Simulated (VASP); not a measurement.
# Be4ZnTe (F-43m) in VASP: a series of runs, part 2 of 2

VASP 6.6.1. Earlier steps stand in the parts before.

### 5 Relaxation of cell and atoms, PBE

This run uses another cell than the first one, of 12.42 Å³/atom.

INCAR reads:

```
SYSTEM = Be4ZnTe
PREC     = Accurate       ! precision mode
ENCUT    = 600            ! plane-wave cutoff, eV
EDIFF    = 1E-7           ! SCF threshold, eV
ISMEAR   = 0              ! smearing method
SIGMA    = 0.2            ! smearing width, eV
LREAL    = .False.        ! projectors in reciprocal space
LASPH    = .True.         ! aspherical terms in the spheres
NELM     = 120            ! most SCF steps
ALGO     = Normal         ! electronic algorithm
ISIF     = 3              ! what is computed and relaxed
LWAVE    = .False.        ! write WAVECAR
LCHARG   = .False.        ! write CHGCAR
GGA      = PE             ! functional
IBRION   = 2              ! ionic algorithm
NSW      = 36             ! ionic steps
EDIFFG   = -0.08          ! ionic threshold
GGA_COMPAT= .False.      
NELMIN   = 4
```

KPOINTS reads:

```
Automatic mesh
0
Gamma
  4 4 4
  0 0 0
```

POSCAR reads:

```
Be4ZnTe
1.0
    0.0000000000      3.3400000000      3.3400000000
    3.3400000000      0.0000000000      3.3400000000
    3.3400000000      3.3400000000      0.0000000000
Be Zn Te
4 1 1
Direct
    0.6250000000      0.1250000000      0.6250000000
    0.6250000000      0.6250000000      0.6250000000
    0.1250000000      0.6250000000      0.6250000000
    0.6250000000      0.6250000000      0.1250000000
    0.0000000000      0.0000000000      0.0000000000
    0.2500000000      0.2500000000      0.2500000000
```

Started as:

```
$ cat potpaw_PBE.64/Be/POTCAR potpaw_PBE.64/Zn/POTCAR potpaw_PBE.64/Te/POTCAR > POTCAR
$ mpirun -np 1 vasp_std > vasp.out
```

Run time: 2.5 min. Hardware: 1 thread of AMD EPYC 7R13, shared host; peak memory 0.21 GiB.

The run converged. Its results:

| Quantity | Value |
| --- | --- |
| Free energy | -16.3427 eV |
| Relaxed volume | 12.85 Å³/atom |
| Relaxed cell | a = 4.777 Å, b = 4.777 Å, c = 4.777 Å, α = 60.00°, β = 60.00°, γ = 60.00° |
| Space group after relaxing (to 0.1 Å) | F-43m (No. 216) |
| Energy gained by relaxing | 7.0 meV/atom |
| Ionic steps | 5 |
| Pressure after relaxing | 0.1 GPa |
| Band gap on the k mesh | zero (bands 13 and 14 overlap by 3.81 eV) |

Step by step:
| step | energy change (eV) | largest force (eV/Å) | pressure (GPa) | volume (Å³) |
| --- | --- | --- | --- | --- |
| 1 | 0.0000 | 0.2617 | 3.18 | 74.52 |
| 2 | -0.0350 | 0.1623 | -0.16 | 77.21 |
| 3 | -0.0352 | 0.1536 | -0.47 | 77.48 |
| 4 | -0.0398 | 0.0869 | -0.25 | 77.31 |
| 5 | -0.0419 | 0.0015 | 0.06 | 77.09 |

Final structure:
```
Be Zn Te
1.0
     0.00000    3.37794    3.37794
     3.37794    0.00000    3.37794
     3.37794    3.37794    0.00000
Be Zn Te
4 1 1
Cartesian
  2.5138 4.2421 2.5138
  4.2421 4.2421 4.2421
  4.2421 2.5138 2.5138
  2.5138 2.5138 4.2421
  0.0000 0.0000 0.0000
  1.6890 1.6890 1.6890
```

Levels at points of the mesh, in eV from the Fermi level:
```csv
k point,band 9,band 10,band 11,band 12,band 13,band 14,band 15,band 16,band 17
"(0.00, 0.00, 0.00)",-4.52,-4.52,-3.38,-1.98,-1.98,-1.98,0.01,0.01,0.35
"(0.50, 0.00, 0.00)",-5.26,-4.95,-3.70,-2.38,-2.38,0.73,1.96,1.96,2.60
"(0.50, 0.50, 0.00)",-6.60,-5.93,-4.91,0.99,1.83,2.28,2.28,2.33,3.39
```

Caveat: the k points lie up to 0.40 Å⁻¹ apart in the final cell, too coarse for converged energies and pressures of a metal; spin-orbit coupling is left out, which moves the levels of the heavy elements.

### 6 Relaxation of cell and atoms, PBE

INCAR reads:

```
SYSTEM = Be4ZnTe
PREC = Accurate
ENCUT = 600
EDIFF = 1E-7
ISMEAR = 0
SIGMA = 0.2
LREAL = .FALSE.
LASPH = .TRUE.
NELM = 120
ALGO = Normal
ISIF = 3
LWAVE = .FALSE.
LCHARG = .FALSE.
GGA = PE
IBRION = 2
NSW = 36
EDIFFG = -0.08
GGA_COMPAT = .FALSE.
NELMIN = 4
```

KPOINTS reads:

```
Automatic mesh
0
G
  4 4 4
  0 0 0
```

POSCAR reads:

```
Be4ZnTe
1.0
    0.0000000000      3.3759301700      3.3759301700
    3.3759301700      0.0000000000      3.3759301700
    3.3759301700      3.3759301700      0.0000000000
Be Zn Te
4 1 1
Direct
    0.6237931400      0.1254022900      0.1254022900
    0.1254022900      0.6237931400      0.1254022900
    0.1254022900      0.1254022900      0.6237931400
    0.1254022900      0.1254022900      0.1254022900
    0.7500000000      0.7500000000      0.7500000000
    0.5000000000      0.5000000000      0.5000000000
```

Potentials or basis: VASP PAW PBE potentials, release 64 (Be, Zn, Te).

Started as:

```
$ cat potpaw_PBE.64/Be/POTCAR potpaw_PBE.64/Zn/POTCAR potpaw_PBE.64/Te/POTCAR > POTCAR
$ mpirun -np 1 vasp_std > vasp.out
```

Wall time 87 s (1 thread of AMD EPYC 7R13, shared host); peak memory 0.21 GiB.

It converged, with:

```
Free energy                           : -16.3429 eV
Relaxed volume                        : 12.87 Å³/atom
Relaxed cell                          : a = 4.780 Å, b = 4.780 Å, c = 4.780 Å, α = 60.00°, β = 60.00°, γ = 60.00°
Space group after relaxing (to 0.1 Å) : F-43m (No. 216)
Energy gained by relaxing             : 3.8 meV/atom
Ionic steps                           : 3
Pressure after relaxing               : -0.1 GPa
Band gap on the k mesh                : zero (bands 13 and 14 overlap by 3.79 eV)
```

Step by step:
| step | energy change (eV) | largest force (eV/Å) | pressure (GPa) | volume (Å³) |
| --- | --- | --- | --- | --- |
| 1 | 0.0000 | 0.2943 | 0.11 | 76.95 |
| 2 | -0.0137 | 0.1867 | 0.00 | 77.05 |
| 3 | -0.0228 | 0.0012 | -0.10 | 77.23 |

Final structure:
```
Be Zn Te
1.0
     0.00000    3.37999    3.37999
     3.37999    0.00000    3.37999
     3.37999    3.37999    0.00000
Be Zn Te
4 1 1
Cartesian
  0.8254 2.5546 2.5546
  2.5546 0.8254 2.5546
  2.5546 2.5546 0.8254
  0.8254 0.8254 0.8254
  5.0700 5.0700 5.0700
  3.3800 3.3800 3.3800
```

Levels at points of the mesh, in eV from the Fermi level:
| k point | band 10 | band 11 | band 12 | band 13 | band 14 | band 15 | band 16 | band 17 |
| --- | --- | --- | --- | --- | --- | --- | --- | --- |
| (0.00, 0.00, 0.00) | -4.52 | -3.38 | -1.98 | -1.98 | -1.98 | 0.01 | 0.01 | 0.34 |
| (0.50, 0.00, 0.00) | -4.95 | -3.69 | -2.38 | -2.38 | 0.72 | 1.96 | 1.96 | 2.59 |
| (0.50, 0.50, 0.00) | -5.93 | -4.91 | 0.98 | 1.82 | 2.28 | 2.28 | 2.34 | 3.39 |

Caveat: the k points lie up to 0.40 Å⁻¹ apart in the final cell, too coarse for converged energies and pressures of a metal; spin-orbit coupling is left out, which moves the levels of the heavy elements.

### 7 Relaxation of cell and atoms, PBE

This run uses another cell than the first one, of 13.53 Å³/atom.

INCAR reads:

```
PREC     = Accurate       # precision mode
ENCUT    = 600            # plane-wave cutoff, eV
EDIFF    = 1E-7           # SCF threshold, eV
ISMEAR   = 0              # smearing method
SIGMA    = 0.2            # smearing width, eV
LREAL    = False          # projectors in reciprocal space
LASPH    = True           # aspherical terms in the spheres
NELM     = 120            # most SCF steps
ALGO     = Normal         # electronic algorithm
ISIF     = 3              # what is computed and relaxed
LWAVE    = False          # write WAVECAR
LCHARG   = False          # write CHGCAR
GGA      = PE             # functional
IBRION   = 2              # ionic algorithm
NSW      = 36             # ionic steps
EDIFFG   = -0.08          # ionic threshold
GGA_COMPAT= False        
NELMIN   = 4
```

KPOINTS reads:

```
regular mesh
0
Gamma
  4 4 4
```

POSCAR reads:

```
Be4ZnTe
1.0
    0.0000000000      3.4366710300      3.4366710300
    3.4366710300      0.0000000000      3.4366710300
    3.4366710300      3.4366710300      0.0000000000
Be Zn Te
4 1 1
Direct
    0.8747400000      0.3750866700      0.3750866700
    0.3750866700      0.3750866700      0.3750866700
    0.3750866700      0.8747400000      0.3750866700
    0.3750866700      0.3750866700      0.8747400000
    0.0000000000      0.0000000000      0.0000000000
    0.7500000000      0.7500000000      0.7500000000
```

Started as:

```
$ cat potpaw_PBE.64/Be/POTCAR potpaw_PBE.64/Zn/POTCAR potpaw_PBE.64/Te/POTCAR > POTCAR
$ mpirun -np 1 vasp_std > vasp.out
```

It took 3 min on 1 thread of AMD EPYC 7R13, shared host; peak memory 0.21 GiB.

The run converged. Its results:

| Item | Value |
| --- | --- |
| Free energy | -16.3434 eV |
| Relaxed volume | 12.85 Å³/atom |
| Relaxed cell | a = 4.777 Å, b = 4.777 Å, c = 4.777 Å, α = 60.00°, β = 60.00°, γ = 60.00° |
| Space group after relaxing (to 0.1 Å) | F-43m (No. 216) |
| Energy gained by relaxing | 12.5 meV/atom |
| Ionic steps | 6 |
| Pressure after relaxing | 0.0 GPa |
| Band gap on the k mesh | zero (bands 13 and 14 overlap by 3.81 eV) |

Step by step:
```csv
step,energy change (eV),largest force (eV/Å),pressure (GPa),volume (Å³)
1,0.0000,0.2606,-4.18,81.18
2,-0.0672,0.1728,-0.09,77.10
3,-0.0676,0.1628,0.39,76.72
4,-0.0676,0.1652,0.28,76.81
5,-0.0723,0.0999,0.18,76.92
6,-0.0750,0.0008,0.05,77.10
```

Final structure:
```
Be Zn Te
1.0
     0.00000    3.37811    3.37811
     3.37811    0.00000    3.37811
     3.37811    3.37811    0.00000
Be Zn Te
4 1 1
Direct
  0.88370 0.37210 0.37210
  0.37210 0.37210 0.37210
  0.37210 0.88370 0.37210
  0.37210 0.37210 0.88370
  0.00000 0.00000 0.00000
  0.75000 0.75000 0.75000
```

Levels at points of the mesh, in eV from the Fermi level:
```tsv
k point	band 10	band 11	band 12	band 13	band 14	band 15	band 16	band 17
(0.00, 0.00, 0.00)	-4.52	-3.38	-1.98	-1.98	-1.98	0.01	0.01	0.35
(0.50, 0.00, 0.00)	-4.95	-3.69	-2.38	-2.38	0.73	1.96	1.96	2.60
(0.50, 0.50, 0.00)	-5.93	-4.91	0.99	1.82	2.28	2.28	2.33	3.39
```

Caveat: the k points lie up to 0.40 Å⁻¹ apart in the final cell, too coarse for converged energies and pressures of a metal; spin-orbit coupling is left out, which moves the levels of the heavy elements.

### 8 Summary

```csv
task,cell,gap on the mesh (eV),pressure (GPa),relaxed volume (Å³/atom),largest force (eV/Å)
single point,"a = 4.773 Å, angles 60.0°, 6 atoms, atomic positions A",none,0.2,-,0.11
single point,"a = 4.778 Å, angles 60.0°, 6 atoms, atomic positions A",none,0.0,-,0.06
single point,"a = 4.780 Å, angles 60.0°, 6 atoms, atomic positions A",none,-0.1,-,0.06
relaxation of cell and atoms,"relaxed from a = 4.723 Å, angles 60.0°, 6 atoms, atomic positions B",none,0.1,12.85,-
relaxation of cell and atoms,"relaxed from a = 4.774 Å, angles 60.0°, 6 atoms, atomic positions B",none,-0.1,12.87,-
relaxation of cell and atoms,"relaxed from a = 4.860 Å, angles 60.0°, 6 atoms, atomic positions B",none,0.0,12.85,-
```

Alike in all rows: level PBE; potentials or basis VASP PAW PBE potentials, release 64 (Be, Zn, Te); no spin polarisation; k mesh 4 × 4 × 4; cutoff (eV) 600; smearing gaussian 0.2 eV.

Caveats: all runs use coarse meshes; spin-orbit coupling is left out, which moves the levels of the heavy elements.

Absolute energies hang on the potentials; compare differences alone.
